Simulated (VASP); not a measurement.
Cu2SiHgSe4:

```
Si Cu Hg Se
1.0
     8.12441    0.00000    0.00000
     0.00000    6.86060    0.00000
     0.00000    0.00000    6.65035
Si Cu Hg Se
2 4 2 8
Direct
  0.00000 0.67890 0.00031
  0.50000 0.32110 0.50031
  0.24745 0.82381 0.51139
  0.25255 0.17619 0.01139
  0.74745 0.17619 0.01139
  0.75255 0.82381 0.51139
  0.00000 0.34905 0.51383
  0.50000 0.65095 0.01383
  0.00000 0.34899 0.91785
  0.50000 0.65101 0.41785
  0.22699 0.84474 0.87380
  0.27301 0.15526 0.37380
  0.72699 0.15526 0.37380
  0.77301 0.84474 0.87380
  0.00000 0.70853 0.35012
  0.50000 0.29147 0.85012
```

- Program: VASP 6.6.1
- Task: relaxation of cell and atoms
- Functional: LDA
- Potentials or basis: VASP PAW LDA potentials, release 64 (Si, Cu, Hg, Se)
- Cutoff: 600 eV
- k mesh: 6 × 6 × 6
- Occupations: methfessel-paxton, width 0.1 eV
- Spin: no spin polarisation

At the start: pressure -4.7 GPa; volume 23.17 Å³/atom.

Q: How do energy, volume and symmetry change on relaxing?

A: Over 31 steps the energy falls by 29.2 meV/atom and the volume is 21.46 Å³/atom (-7.4 %); space group Pmn2_1 (No. 31, to 0.1 Å) before and after.

Step by step:
| step | energy change (eV) | largest force (eV/Å) | pressure (GPa) | volume (Å³) |
| --- | --- | --- | --- | --- |
| 1 | 0.0000 | 0.2622 | -4.73 | 370.68 |
| 2 | -0.3742 | 0.3966 | 2.15 | 335.17 |
| 3 | -0.4287 | 0.3191 | 0.10 | 343.86 |
| 4 | -0.4561 | 0.1255 | 0.05 | 343.24 |
| 5 | -0.4608 | 0.0824 | 0.06 | 342.86 |
| 6 | -0.4626 | 0.0622 | -0.04 | 343.25 |
| 7 | -0.4634 | 0.0605 | -0.11 | 343.61 |
| 8 | -0.4647 | 0.0402 | 0.00 | 343.26 |
| 9 | -0.4656 | 0.0444 | 0.10 | 342.82 |
| 10 | -0.4657 | 0.0493 | 0.13 | 342.66 |
| 11 | -0.4665 | 0.0406 | 0.01 | 343.02 |
| 12 | -0.4668 | 0.0383 | -0.04 | 343.25 |
| 13 | -0.4668 | 0.0424 | -0.13 | 343.70 |
| 14 | -0.4669 | 0.0383 | 0.00 | 343.40 |
| 15 | -0.4668 | 0.0406 | -0.11 | 343.60 |
| 16 | -0.4669 | 0.0389 | -0.04 | 343.47 |
| 17 | -0.4673 | 0.0285 | -0.01 | 343.36 |
| 18 | -0.4674 | 0.0286 | -0.04 | 343.33 |
| 19 | -0.4676 | 0.0193 | 0.07 | 343.04 |
| 20 | -0.4676 | 0.0176 | 0.05 | 343.01 |
| 21 | -0.4676 | 0.0164 | 0.03 | 342.95 |
| 22 | -0.4675 | 0.0130 | 0.10 | 342.84 |
| 23 | -0.4676 | 0.0154 | 0.01 | 342.92 |
| 24 | -0.4676 | 0.0140 | 0.05 | 342.88 |
| 25 | -0.4677 | 0.0102 | 0.03 | 343.10 |
| 26 | -0.4677 | 0.0108 | 0.03 | 343.14 |
| 27 | -0.4677 | 0.0129 | -0.04 | 343.20 |
| 28 | -0.4677 | 0.0119 | -0.01 | 343.16 |
| 29 | -0.4677 | 0.0115 | 0.05 | 343.15 |
| 30 | -0.4677 | 0.0100 | -0.09 | 343.58 |
| 31 | -0.4678 | 0.0085 | -0.02 | 343.36 |

Final structure:
```cif
data_structure
_symmetry_space_group_name_H-M 'P 1'
_symmetry_Int_Tables_number 1
_cell_length_a 7.9052
_cell_length_b 6.7035
_cell_length_c 6.4795
_cell_angle_alpha 90.000
_cell_angle_beta 90.000
_cell_angle_gamma 90.000
_cell_volume 343.36
loop_
_atom_site_label
_atom_site_type_symbol
_atom_site_fract_x
_atom_site_fract_y
_atom_site_fract_z
_atom_site_occupancy
Si1 Si 0.00000 0.67765 0.00408 1
Si2 Si 0.50000 0.32235 0.50408 1
Cu1 Cu 0.25176 0.82632 0.50986 1
Cu2 Cu 0.24824 0.17368 0.00986 1
Cu3 Cu 0.75176 0.17368 0.00986 1
Cu4 Cu 0.74824 0.82632 0.50986 1
Hg1 Hg 0.00000 0.34890 0.51038 1
Hg2 Hg 0.50000 0.65110 0.01038 1
Se1 Se 0.00000 0.34564 0.91579 1
Se2 Se 0.50000 0.65436 0.41579 1
Se3 Se 0.22885 0.84581 0.87239 1
Se4 Se 0.27115 0.15419 0.37239 1
Se5 Se 0.72885 0.15419 0.37239 1
Se6 Se 0.77115 0.84581 0.87239 1
Se7 Se 0.00000 0.71213 0.35776 1
Se8 Se 0.50000 0.28787 0.85776 1
```

Run time: the LDA cell relaxation behind this (16 atoms in its input) needed 62 min of wall time on 8 MPI ranks of Intel Xeon 6975P-C (Granite Rapids). The command was `mpirun -np 8 vasp_std > vasp.out`. The host was shared with other jobs.
